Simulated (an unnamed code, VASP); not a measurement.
Nb: VASP beside the unnamed code

INCAR

```
PREC     = Accurate       # precision mode
ENCUT    = 400            # plane-wave cutoff, eV
EDIFF    = 1E-8           # SCF threshold, eV
ISMEAR   = -1             # smearing method
SIGMA    = 0.08           # smearing width, eV
LREAL    = F              # projectors in reciprocal space
LASPH    = T              # aspherical terms in the spheres
NELM     = 120            # most SCF steps
ALGO     = Normal         # electronic algorithm
ISIF     = 2              # what is computed and relaxed
LWAVE    = F              # write WAVECAR
LCHARG   = F              # write CHGCAR
GGA      = PS             # functional
LEFG     = T            
NBANDS   = 12             # bands
GGA_COMPAT= F
```

File KPOINTS:

```
Automatic mesh
0
Gamma
  13 13 13
```

POSCAR

```
Nb
1.0
    0.0000000000      2.1361500000      2.1150000000
    2.1361500000      0.0000000000      2.1150000000
    2.1361500000      2.1361500000      0.0000000000
Nb
1
Direct
    0.0000000000      0.0000000000      0.0000000000
```

Input for the unnamed code:

```yaml
crystal:
  lattice:
    - [0.0, 2.13615, 2.115]
    - [2.13615, 0.0, 2.115]
    - [2.13615, 2.13615, 0.0]
  atoms:
    - { symbol: Nb, position: [0.0, 0.0, 0.0] }
kpoints:
  mp_grid: { grid: [13, 13, 13] }
scf:
  occupations: { method: fermi_dirac, width: 0.08 }
hamiltonian:
  xc: pbesol
  pseudopotentials: { kind: all_electron, datasets: crystal }
output:
  forces: true
  stress: true
  eigenvalues: true
  efg: { contact_densities: true }
```

Change from the starting cell: equal xx and yy strain of +1 %.

Alike in both runs: task electric field gradients; functional PBEsol; k mesh 13 × 13 × 13; occupations fermi-dirac, width 0.08 eV; no spin polarisation.

|  | VASP | unnamed code |
| --- | --- | --- |
| version | VASP 6.6.1 | unnamed code |
| potentials or method | VASP PAW PBE potentials, release 64 (Nb_sv), cutoff 400 eV | all-electron PAW with datasets made for the crystal, scalar-relativistic |

|  | VASP | unnamed code | unnamed code less VASP |
| --- | --- | --- | --- |
| size of Vzz on the site where it differs most (V/Å²) | 5.7 | 5.8 | +0.07 |

VASP's potentials were made for PBE, not for PBEsol. The unnamed code ran all-electron here, and VASP with PAW potentials.

Time and hardware:

|  | VASP | unnamed code |
| --- | --- | --- |
| wall time | not given | 7.7 s |
| run on | 1 core | 1 thread |
| processor | Intel Xeon 8481C | Arm Neoverse V1 |
| launch command | `mpirun -np 1 vasp_std > vasp.out` | `dft run input.yaml --threads 1 --pin off --max-ram 3072MiB --backend cpu --events-out ev --progress --plain --runs-dir out` |

Each time is that of a single run on a host shared with other jobs, which can slow it. A time includes anything else that the run computed. The unnamed code was a development build. These times show the scale of the cost.
